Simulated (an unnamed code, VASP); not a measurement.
Ag in VASP and in the unnamed code

INCAR

```
PREC     = Accurate       # precision mode
ENCUT    = 520            # plane-wave cutoff, eV
EDIFF    = 1E-7           # SCF threshold, eV
ISMEAR   = 0              # smearing method
SIGMA    = 0.15           # smearing width, eV
LREAL    = F              # projectors in reciprocal space
LASPH    = T              # aspherical terms in the spheres
NELM     = 60             # most SCF steps
ALGO     = Fast           # electronic algorithm
ISIF     = 2              # what is computed and relaxed
LWAVE    = F              # write WAVECAR
LCHARG   = F              # write CHGCAR
GGA      = PS             # functional
NBANDS   = 42             # bands
```

Contents of KPOINTS:

```
Automatic mesh
0
Gamma
  18 18 4
```

The input POSCAR:

```
Ag
1.0
    2.0431000000     -2.0431000000      0.0000000000
    2.0431000000      0.0000000000     -2.0431000000
    8.8535695400      7.8318152300      7.8318152300
Ag
6
Direct
    0.6527777783      0.6527777783      0.0833166667
   -0.1528055550     -0.1528055550      0.9166500000
    0.2916611117      0.2916611117      0.2499833333
    0.5694277783      0.5694277783      0.5833166667
   -0.0694555550     -0.0694555550      0.4166500000
    0.2083111117      0.2083111117      0.7499833333
```

Input for the unnamed code:

```yaml
crystal:
  lattice:
    - [2.0431, -2.0431, 0.0]
    - [2.0431, 0.0, -2.0431]
    - [8.85356954, 7.83181523, 7.83181523]
  atoms:
    - { symbol: Ag, position: [0.6527777783, 0.6527777783, 0.0833166667] }
    - { symbol: Ag, position: [-0.152805555, -0.152805555, 0.91665] }
    - { symbol: Ag, position: [0.2916611117, 0.2916611117, 0.2499833333] }
    - { symbol: Ag, position: [0.5694277783, 0.5694277783, 0.5833166667] }
    - { symbol: Ag, position: [-0.069455555, -0.069455555, 0.41665] }
    - { symbol: Ag, position: [0.2083111117, 0.2083111117, 0.7499833333] }
basis:
  ecutwfc: 420
kpoints:
  mp_grid: { grid: [18, 18, 4] }
hamiltonian:
  xc: pbesol
scf:
  occupations: { method: gaussian, width: 0.15 }
output:
  forces: true
  stress: true
  eigenvalues: true
```

Alike in both runs: task single point; functional PBEsol; k mesh 18 × 18 × 4; occupations gaussian, width 0.15 eV; no spin polarisation.

|  | VASP | unnamed code |
| --- | --- | --- |
| version | VASP 6.6.1 | unnamed code |
| potentials or method | VASP PAW PBE potentials, release 64 (Ag) | scalar-relativistic, plane waves, PAW |
| plane-wave cutoff (eV) | 520 | 420 |
| valence electrons in the cell | 66 | 114 |

The unnamed code gave:

```
gap on the k mesh at the Fermi level (eV)                     : none
pressure (GPa)                                                : -1.2
traceless stress, the component that is largest in VASP (GPa) : 2.76
rms of the force components (eV/Å)                            : 0.427
```

Problem. Estimate VASP's values.

Solution. gap on the k mesh at the Fermi level (eV): none; pressure (GPa): -1.4; traceless stress, the component that is largest in VASP (GPa): 2.73; rms of the force components (eV/Å): 0.422.

VASP's potentials were made for PBE, not for PBEsol. Atom by atom the forces differ by 0.005 eV/Å (rms over components). A gap of «none» marks a metal or a gap that the smearing closes. VASP's potentials hold 66 valence electrons a cell and the unnamed code's 114, so a difference there can come from the potentials and not from the codes.

How long it took:

- unnamed code: 63 s of wall time on 2 threads of an Arm Neoverse V1, started by `dft run input.yaml --threads 2 --pin off --max-ram 5120MiB --backend cpu --events-out ev --progress --plain --runs-dir out`.

Each run was timed once on a host shared with other jobs, which can slow it. A run may also have computed things that aren't shown. The unnamed code was a development build. These times show the scale of the cost.
